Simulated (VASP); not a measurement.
Crystal: Ba.

```
CELL_PARAMETERS angstrom
0.00000 3.23267 3.23267
3.23267 0.00000 3.23267
3.23267 3.23267 0.00000
ATOMIC_POSITIONS crystal
Ba 0.00000 0.00000 0.00000
```

This isn't the form of Ba at room conditions, which is bcc.

```yaml
Program: VASP 6.6.1
Task: relaxation of cell and atoms
Functional: PBEsol
Potentials_or_basis: VASP PAW PBE potentials, release 64 (Ba_sv)
Cutoff: 600 eV
k_mesh: 7 × 7 × 7
Occupations: fermi-dirac, width 0.05 eV
Spin: no spin polarisation
```

At the start: pressure -0.9 GPa; volume 67.56 Å³/atom.

Problem. Where does the relaxation end?

Solution. Over 4 steps the energy falls by 23.0 meV/atom and the volume is 59.98 Å³/atom (-11.2 %); space group Fm-3m (No. 225, to 0.1 Å) before and after.

Step by step:
| step | energy change (eV) | largest force (eV/Å) | pressure (GPa) | volume (Å³) |
| --- | --- | --- | --- | --- |
| 1 | 0.0000 | 0.0000 | -0.92 | 67.56 |
| 2 | -0.0168 | 0.0000 | -0.51 | 63.85 |
| 3 | -0.0229 | 0.0000 | -0.09 | 60.60 |
| 4 | -0.0230 | 0.0000 | 0.01 | 59.98 |

Final structure:
```
Ba
1.0
     0.00000    3.10695    3.10695
     3.10695    0.00000    3.10695
     3.10695    3.10695    0.00000
Ba
1
Direct
  0.00000 0.00000 0.00000
```

Caveat: the PAW data sets were made with another functional, which shifts forces and pressure a little.

The PBEsol cell relaxation behind this took 35 s of wall time on one MPI rank of Intel Xeon 6975P-C (Granite Rapids). The command was `mpirun -np 1 vasp_std > vasp.out`. The host was shared with other jobs.
